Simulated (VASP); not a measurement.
# PaBr2 (P-3m1) in VASP: single point with PBE

Aim: the single point of PaBr2 with PBE.

Program: VASP 6.6.1. These are calculated values, not measurements. Logs are shortened: lines on timing, memory, paths and dates and some standing lists are left out, and cuts for length are marked.

## Step 1: The cell of the first run

It takes space group P-3m1 (No. 164, trigonal). The conventional cell has a = 3.552 Å, b = 3.552 Å, c = 11.814 Å, α = 90.00°, β = 90.00°, γ = 120.00°. Within 3.9 Å of Pa (site symmetry -3m) lie 6 Br at 2.95 Å and 6 Pa at 3.55 Å. Br (site symmetry 3m) has 3 Pa at 2.95 Å and 6 Br at 3.55 Å within 3.9 Å.

## Step 2: Single point, PBE, collinear spin (43.03 Å³/atom)

INCAR reads:

```
SYSTEM = PaBr2
PREC = Accurate ; ENCUT = 500
EDIFF = 1E-6 ; ISMEAR = 0
SIGMA = 0.05 ; LREAL = .False.
LASPH = .True. ; NELM = 200
ALGO = Normal ; ISIF = 2
LWAVE = .False. ; LCHARG = .False.
ISPIN = 2 ; MAGMOM = 0.05 0 0
LORBIT = 11 ; LMAXMIX = 6
GGA = PE ; NBANDS = 24
GGA_COMPAT = .False.
```

KPOINTS reads:

```
regular mesh
0
Gamma
  12 12 4
  0 0 0
```

POSCAR reads:

```
PaBr2
1.0
    3.5519494406      0.0000000000      0.0000000000
   -1.7759747203      3.0760784485      0.0000000000
    0.0000000000      0.0000000000     11.8139481897
Pa Br
1 2
Direct
    0.0000000000      0.0000000000      0.0000000000
    0.3333333333      0.6666666667      0.1792874430
    0.6666666667      0.3333333333      0.8207125570
```

Potentials or basis: VASP PAW PBE potentials, release 64 (Pa, Br).

Launch:

```bash
> cat potpaw_PBE.64/Pa/POTCAR potpaw_PBE.64/Br/POTCAR > POTCAR
> mpirun -np 1 vasp_std > vasp.out
```

OUTCAR:

```text
SYSTEM = PaBr2
   PREC = Accurate
   ENCUT = 500
   EDIFF = 1E-6
   ISMEAR = 0
   LREAL = .False.
   LASPH = .True.
   NELM = 200
   ISIF = 2
   ISPIN = 2
   LORBIT = 11
   GGA = PE

 ion  position               nearest neighbor table
   1  0.000  0.000  0.000-   2 2.95   3 2.95   2 2.95   3 2.95   3 2.95   2 2.95
   2  0.333  0.667  0.179-   1 2.95   1 2.95   1 2.95
   3  0.667  0.333  0.821-   1 2.95   1 2.95   1 2.95

  LATTYP: Found a hexagonal cell.
 ALAT       =     3.5519494406
 C/A-ratio  =     3.3260462704

  Lattice vectors:

 A1 = (   3.5519494406,   0.0000000000,   0.0000000000)
 A2 = (  -1.7759747203,   3.0760784485,   0.0000000000)
 A3 = (   0.0000000000,   0.0000000000,  11.8139481897)

Analysis of symmetry for initial positions (statically):
=====================================================================
 Subroutine PRICEL returns:
 Original cell was already a primitive cell.

 Routine SETGRP: Setting up the symmetry group for a
 hexagonal supercell.

 Subroutine GETGRP returns: Found 12 space group operations
 (whereof 12 operations were pure point group operations)
 out of a pool of 24 trial point group operations.

The static configuration has the point symmetry D_3d.

Analysis of symmetry for dynamics (positions and initial velocities):
=====================================================================
 Subroutine PRICEL returns:
 Original cell was already a primitive cell.

 Routine SETGRP: Setting up the symmetry group for a
 hexagonal supercell.

 Subroutine GETGRP returns: Found 12 space group operations
 (whereof 12 operations were pure point group operations)
 out of a pool of 24 trial point group operations.

The dynamic configuration has the point symmetry D_3d.

Analysis of structural, dynamic, and magnetic symmetry:
=====================================================================
 Subroutine PRICEL returns:
 Original cell was already a primitive cell.

 Routine SETGRP: Setting up the symmetry group for a
 hexagonal supercell.

 Subroutine GETGRP returns: Found 12 space group operations
 (whereof 12 operations were pure point group operations)
 out of a pool of 24 trial point group operations.

The overall configuration has the point symmetry D_3d.

 Subroutine INISYM returns: Found 12 space group operations
 (whereof 12 operations are pure point group operations),
 and found     1 'primitive' translations

----------------------------------------------------------------------------------------

                                     Primitive cell

  volume of cell :     129.0801

  direct lattice vectors                    reciprocal lattice vectors
     3.551949441  0.000000000  0.000000000     0.281535539  0.162544619  0.000000000
    -1.775974720  3.076078449  0.000000000     0.000000000  0.325089238  0.000000000
     0.000000000  0.000000000 11.813948190     0.000000000  0.000000000  0.084645707

  length of vectors
     3.551949441  3.551949441 11.813948190     0.325089238  0.325089238  0.084645707

  position of ions in fractional coordinates (direct lattice)
     0.000000000  0.000000000  0.000000000
     0.333333333  0.666666667  0.179287443
     0.666666667  0.333333333  0.820712557

  ion indices of the primitive-cell ions
   primitive index   ion index
                 1           1
                 2           2
                 3           3

----------------------------------------------------------------------------------------

 KPOINTS: regular mesh

Automatic generation of k-mesh.
 Grid dimensions read from file:
 generate k-points for:   12   12    4

 Generating k-lattice:

  Cartesian coordinates                     Fractional coordinates (reciprocal lattice)
     0.023461295  0.013545385  0.000000000     0.083333333  0.000000000  0.000000000
     0.000000000  0.027090770  0.000000000     0.000000000  0.083333333  0.000000000
     0.000000000  0.000000000  0.021161427     0.000000000  0.000000000  0.250000000

  Length of vectors
     0.027090770  0.027090770  0.021161427

  Shift w.r.t. Gamma in fractional coordinates (k-lattice)
     0.000000000  0.000000000  0.000000000

 Subroutine IBZKPT returns following result:
 ===========================================

 Found     69 irreducible k-points:

 Following reciprocal coordinates:
            Coordinates               Weight
  0.000000  0.000000  0.000000      1.000000
  0.083333  0.000000  0.000000      6.000000
  0.166667  0.000000  0.000000      6.000000
  0.250000  0.000000  0.000000      6.000000
  0.333333  0.000000  0.000000      6.000000
  0.416667  0.000000  0.000000      6.000000
[... 16 lines left out ...]
  0.166667  0.000000  0.250000      6.000000
  0.000000  0.166667  0.250000      6.000000
 [... further k-points ...]
   k-points           NKPTS =     69   k-points in BZ     NKDIM =     69   number of bands    NBANDS=     24
   number of dos      NEDOS =    301   number of ions     NIONS =      3
   total plane-waves  NPLWV =  70560
   dimension x,y,z NGX =    28 NGY =   28 NGZ =   90
   dimension x,y,z NGXF=    56 NGYF=   56 NGZF=  180
   ions per type =               1   2
   NGX,Y,Z   is equivalent  to a cutoff of  13.11, 13.11, 12.66 a.u.
   NGXF,Y,Z  is equivalent  to a cutoff of  26.21, 26.21, 25.33 a.u.
 SYSTEM =  PaBr2
   PREC   = accura    normal or accurate (medium, high low for compatibility)
   ISTART =      0    job   : 0-new  1-cont  2-samecut
   ICHARG =      2    charge: 1-file 2-atom 10-const
   ISPIN  =      2    spin polarized calculation?
   LNONCOLLINEAR =      F non collinear calculations
   LSORBIT =      F    spin-orbit coupling
   LASPH  =      T    aspherical Exc in radial PAW
   ENCUT  =  500.0 eV  36.75 Ry    6.06 a.u.   6.48  6.48 21.54*2*pi/ulx,y,z
   NELM   =    200;   NELMIN=  2; NELMDL= -5     # of ELM steps
   EDIFF  = 0.1E-05   stopping-criterion for ELM
   LREAL  =      F    real-space projection
   EDIFFG = 0.1E-04   stopping-criterion for IOM
   NSW    =      0    number of steps for IOM
   IBRION =     -1    ionic relax: 0-MD 1-quasi-New 2-CG
   NFREE  =      0    steps in history (QN), initial steepest desc. (CG)
   ISIF   =      2    stress and relaxation
   ISYM   =      2    0-nonsym 1-usesym 2-fastsym
   POTIM  = 0.5000    time-step for ionic-motion
   TEBEG  =    0.0;   TEEND  =   0.0 temperature during run
   PSTRESS=    0.0 pullay stress
   NELECT =      27.0000    total number of electrons
   NUPDOWN=      -1.0000    fix difference up-down
   EMIN   =  10.00;   EMAX   =-10.00  energy-range for DOS
   EFERMI =   0.00;   METHOD = LEGACY
   ISMEAR =     0;   SIGMA  =   0.05  broadening in eV -4-tet -1-fermi 0-gaus
   EFERMI_NEDOS =   21; number of points for ismear=-14 and -15
   IALGO  =     38    algorithm
   IMIX   =      4    mixing-type and parameters
     AMIX     =   0.40;   BMIX     =  1.00
     AMIX_MAG =   1.60;   BMIX_MAG =  1.00
  volume/ion in A,a.u.               =      43.03       290.36
  Fermi-wavevector in a.u.,A,eV,Ry     =   0.971799  1.836433 12.849244  0.944393
  Thomas-Fermi vector in A             =   2.102045
   LORBIT       =     11    0 simple, 1 ext, 2 COOP (PROOUT), +10 PAW based schemes
   GGA     = PE    functional components
   LHFCALC =     F    Hartree Fock is set to
   AEXX    =    0.0000 exact exchange contribution
   IVDW    =     0    specifies the selected vdW correction
   LEPSILON=     F    determine dielectric tensor
   LRPA    =     F    only Hartree local field effects (RPA)
 spin polarized calculation
 Gauss-broadening in eV      SIGMA  =   0.05
  energy-cutoff  :      500.00
  volume of cell :      129.08
 maximum number of plane-waves:      3319
 NGX is ok and might be reduce to    28
   NGX = 13   NGY = 13   NGZ = 43

 number of electron      26.9999997 magnetization       0.0003746

 number of electron      26.9999997 magnetization      -0.0000374

 Free energy of the ion-electron system (eV)
  ---------------------------------------------------
  ext. energy  EPLUGINS =         0.00000000
  ---------------------------------------------------
  free energy    TOTEN  =       -16.38162456 eV

  energy without entropy =      -16.38062089  energy(sigma->0) =      -16.38112273

 E-fermi :   2.4829     XC(G=0):  -6.8553

 val. band max:        2.3484750615   @ k =   0.2500   0.0833   0.5000
 cond. band min:       2.5246765458   @ k =   0.3333   0.3333   0.5000
 fundamental gap:      0.1762014843
 Fermi energy:         2.4828808244

 spin component 1

 k-point     1 :       0.0000    0.0000    0.0000
  band No.  band energies     occupation
      1     -40.0031      1.00000
      2     -17.4009      1.00000
      3     -15.5848      1.00000
      4     -15.5848      1.00000
      5     -14.1814      1.00000
      6     -13.0583      1.00000
[... 16 lines left out ...]
     23       5.2221      0.00000
     24       6.5407      0.00000

 k-point     2 :       0.0833    0.0000    0.0000
  band No.  band energies     occupation
      1     -39.9950      1.00000
      2     -17.3553      1.00000
      3     -15.7694      1.00000
      4     -15.6125      1.00000
      5     -14.0701      1.00000
      6     -13.0749      1.00000
[... 16 lines left out ...]
     23       5.5180      0.00000
     24       6.2265      0.00000

 k-point     3 :       0.1667    0.0000    0.0000
  band No.  band energies     occupation
      1     -39.9730      1.00000
      2     -17.2266      1.00000
      3     -16.1879      1.00000
      4     -15.6874      1.00000
      5     -13.8398      1.00000
      6     -13.1222      1.00000
[... 16 lines left out ...]
     23       5.7465      0.00000
     24       6.3615      0.00000
[... 514 lines left out ...]
 k-point    23 :       0.1667    0.0000    0.2500
  band No.  band energies     occupation
      1     -39.9730      1.00000
      2     -17.2266      1.00000
      3     -16.1879      1.00000
      4     -15.6874      1.00000
      5     -13.8398      1.00000
      6     -13.1222      1.00000
[... 16 lines left out ...]
     23       5.8046      0.00000
     24       6.2556      0.00000

 k-point    24 :       0.0000    0.1667    0.2500
  band No.  band energies     occupation
      1     -39.9730      1.00000
      2     -17.2266      1.00000
      3     -16.1879      1.00000
      4     -15.6874      1.00000
      5     -13.8398      1.00000
      6     -13.1222      1.00000
[... 16 lines left out ...]
     23       5.6088      0.00000
     24       6.7696      0.00000

 [... further k-points ...]

 spin component 2

 k-point     1 :       0.0000    0.0000    0.0000
  band No.  band energies     occupation
      1     -40.0031      1.00000
      2     -17.4009      1.00000
      3     -15.5848      1.00000
      4     -15.5848      1.00000
      5     -14.1814      1.00000
      6     -13.0583      1.00000
[... 16 lines left out ...]
     23       5.2221      0.00000
     24       6.5407      0.00000

 k-point     2 :       0.0833    0.0000    0.0000
  band No.  band energies     occupation
      1     -39.9950      1.00000
      2     -17.3554      1.00000
      3     -15.7694      1.00000
      4     -15.6125      1.00000
      5     -14.0701      1.00000
      6     -13.0749      1.00000
[... 16 lines left out ...]
     23       5.5181      0.00000
     24       6.2265      0.00000

 k-point     3 :       0.1667    0.0000    0.0000
  band No.  band energies     occupation
      1     -39.9730      1.00000
      2     -17.2266      1.00000
      3     -16.1879      1.00000
      4     -15.6874      1.00000
      5     -13.8398      1.00000
      6     -13.1222      1.00000
[... 16 lines left out ...]
     23       5.7465      0.00000
     24       6.3615      0.00000
[... 514 lines left out ...]
 k-point    23 :       0.1667    0.0000    0.2500
  band No.  band energies     occupation
      1     -39.9730      1.00000
      2     -17.2266      1.00000
      3     -16.1879      1.00000
      4     -15.6874      1.00000
      5     -13.8398      1.00000
      6     -13.1222      1.00000
[... 16 lines left out ...]
     23       5.8046      0.00000
     24       6.2556      0.00000

 k-point    24 :       0.0000    0.1667    0.2500
  band No.  band energies     occupation
      1     -39.9730      1.00000
      2     -17.2266      1.00000
      3     -16.1879      1.00000
      4     -15.6874      1.00000
      5     -13.8398      1.00000
      6     -13.1222      1.00000
[... 16 lines left out ...]
     23       5.6088      0.00000
     24       6.7283      0.00000

 [... further k-points ...]
[... 5 lines left out ...]
  --------------------------------------------------------------------------------------
  -------------------------------------------------------------------------------------
  Total       -0.0394702     -0.0394702     -0.0234709      0.0000000     -0.0000000     -0.0000000
  in kB       -0.4899155     -0.4899155     -0.2913270      0.0000000     -0.0000000     -0.0000000
  external PRESSURE =      -0.4237193 kB  Pullay stress =       0.0000000 kB

 VOLUME and BASIS-vectors are now :
 -----------------------------------------------------------------------------
  energy-cutoff  :      500.00
  volume of cell :      129.08
      direct lattice vectors                 reciprocal lattice vectors
     3.551949441  0.000000000  0.000000000     0.281535539  0.162544619  0.000000000
    -1.775974720  3.076078449  0.000000000     0.000000000  0.325089238  0.000000000
     0.000000000  0.000000000 11.813948190     0.000000000  0.000000000  0.084645707

 POSITION                                       TOTAL-FORCE (eV/Angst)
 -----------------------------------------------------------------------------------
      0.00000      0.00000      0.00000        -0.000000      0.000000      0.000000
     -0.00000      2.05072      2.11809         0.000000     -0.000000     -0.001477
      1.77597      1.02536      9.69586         0.000000      0.000000      0.001477
 -----------------------------------------------------------------------------------
    total drift:                               -0.000000      0.000000      0.000000

  FREE ENERGIE OF THE ION-ELECTRON SYSTEM (eV)
  ---------------------------------------------------
  free  energy   TOTEN  =       -16.3816245608 eV

  energy  without entropy=      -16.3806208944  energy(sigma->0) =      -16.38112273

 total charge

# of ion       s       p       d       f       tot
--------------------------------------------------
    1        2.146   5.859   1.323   1.278  10.607
    2        1.615   3.246   0.032   0.000   4.893
    3        1.615   3.246   0.032   0.000   4.893
--------------------------------------------------
tot          5.377  12.350   1.388   1.278  20.394

 magnetization (x)

# of ion       s       p       d       f       tot
--------------------------------------------------
    1        0.000   0.000  -0.000  -0.000  -0.000
    2        0.000   0.000  -0.000   0.000   0.000
    3        0.000   0.000  -0.000   0.000   0.000
--------------------------------------------------
tot          0.000   0.000  -0.000  -0.000   0.000
```

Wall time 9.6 min (1 thread of Intel Xeon 8259CL, shared host); peak memory 0.51 GiB.

Results:

```yaml
Free_energy: -16.3816 eV
Pressure: 0.0 GPa
Net_moment: 0.00 μB per cell
Valence_electrons_inside_the_program's_atomic_spheres: Pa 10.61; Br 4.89
```

Levels at points of the mesh, in eV from the Fermi level:
Spin up:
```
           k point  band 11  band 12  band 13  band 14  band 15  band 16  band 17  band 18
(0.00, 0.00, 0.00)    -2.82    -2.82    -1.07    -0.26     0.49     0.69     0.69     1.14
(0.50, 0.00, 0.00)    -3.84    -3.30    -1.45     0.20     0.35     0.41     0.99     1.00
(0.00, 0.00, 0.50)    -2.82    -2.82    -1.06    -0.27     0.48     0.69     0.69     1.14
(0.50, 0.00, 0.50)    -3.84    -3.30    -1.45     0.20     0.35     0.41     0.99     1.00
```
Spin down:
```
           k point  band 12  band 13  band 14  band 15  band 16  band 17
(0.00, 0.00, 0.00)    -2.82    -1.07    -0.26     0.49     0.69     0.69
(0.50, 0.00, 0.00)    -3.30    -1.45     0.20     0.35     0.41     0.99
(0.00, 0.00, 0.50)    -2.82    -1.06    -0.27     0.48     0.69     0.69
(0.50, 0.00, 0.50)    -3.30    -1.45     0.20     0.35     0.41     0.99
```

Caveat: spin-orbit coupling is left out, which moves the levels of the heavy elements.
